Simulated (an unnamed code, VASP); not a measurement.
## One calculation of GaN, two programs

Contents of POSCAR:

```
GaN
1.0
    0.0000000000      2.2535006075      2.2535006075
    2.2535006075      0.0000000000      2.2535006075
    2.2535006075      2.2535006075      0.0000000000
Ga N
1 1
Direct
    0.0000000000      0.0000000000      0.0000000000
    0.2500000000      0.2500000000      0.2500000000
```

File INCAR.step1:

```
PREC = Accurate ; ENCUT = 1000
EDIFF = 1E-5 ; ISMEAR = -1
SIGMA = 0.05 ; LREAL = F
LASPH = T ; NELM = 120
ALGO = Normal ; ISIF = 2
LWAVE = T ; NBANDS = 16
GGA = PE ; GGA_COMPAT = F
```

File INCAR.step2:

```
PREC = Accurate ; ENCUT = 1000
EDIFF = 1E-6 ; ISMEAR = -1
SIGMA = 0.05 ; LREAL = F
LASPH = T ; NELM = 120
ALGO = Normal ; ISIF = 2
LWAVE = F ; LCHARG = T
GGA = B3 ; LHFCALC = T
AEXX = 0.2 ; AGGAX = 0.72
AGGAC = 0.81 ; ALDAC = 0.19
PRECFOCK = Normal ; LELF = T
LVHAR = T ; NBANDS = 16
ISTART = 1 ; GGA_COMPAT = F
```

KPOINTS

```
regular mesh
0
Gamma
  6 6 6
```

The input input.yaml:

```yaml
crystal:
  lattice:
    - [0.0, 2.2535006075, 2.2535006075]
    - [2.2535006075, 0.0, 2.2535006075]
    - [2.2535006075, 2.2535006075, 0.0]
  atoms:
    - { symbol: Ga, position: [0.0, 0.0, 0.0] }
    - { symbol: "N", position: [0.25, 0.25, 0.25] }
hamiltonian:
  xc: b3lyp
  pseudopotentials: { kind: paw }
kpoints:
  mp_grid: { grid: [6, 6, 6] }
  band_path:
    path:
      - [[0.0, 0.0, 0.0], [0.5, 0.0, 0.5], [0.5, 0.25, 0.75], [0.375, 0.375, 0.75], [0.0, 0.0, 0.0], [0.5, 0.5, 0.5], [0.625, 0.25, 0.625], [0.5, 0.25, 0.75], [0.5, 0.5, 0.5], [0.375, 0.375, 0.75]]
      - [[0.625, 0.25, 0.625], [0.5, 0.0, 0.5]]
    npoints: 4
scf:
  occupations: { method: fermi_dirac, width: 0.05 }
  n_extra_bands: 6
output:
  forces: true
  stress: true
  eigenvalues: true
  fatbands: false
```

Alike in both runs: functional B3LYP; k mesh 6 × 6 × 6; occupations fermi-dirac, width 0.05 eV; no spin polarisation.

|  | VASP | unnamed code |
| --- | --- | --- |
| version | VASP 6.6.1 | unnamed code |
| potentials or method | VASP PAW PBE potentials, release 64 (Ga_d, N_h) | unnamed-code PAW |
| plane-wave cutoff (eV) | 1000 | 420 |
| valence electrons in the cell | 18 | 18 |
| task | single point | band structure |

```csv
,VASP,unnamed code,unnamed code less VASP
gap on the k mesh at the Fermi level (eV),3.40,3.38,-0.021
least direct gap on the mesh (eV),3.40,3.38,-0.021
```

VASP's potentials were made for PBE, not for B3LYP. With one functional, cell and mesh, what is left measures potentials, basis and numerics.

Run times:

|  | VASP | unnamed code |
| --- | --- | --- |
| wall time | not given | 118 s |
| run on | 1 core | 2 threads |
| processor | Intel Xeon 6975P-C (Granite Rapids) | Arm Neoverse V1 |
| launch command | `mpirun -np 1 vasp_std > vasp.out` | `dft run input.yaml --threads 2 --pin off --max-ram 5632MiB --backend cpu --events-out ev --progress --plain --runs-dir out` |

Each run was timed once on a host shared with other jobs, which can slow it. A time includes anything else that the run computed. The unnamed code was a development build. These times show the scale of the cost.
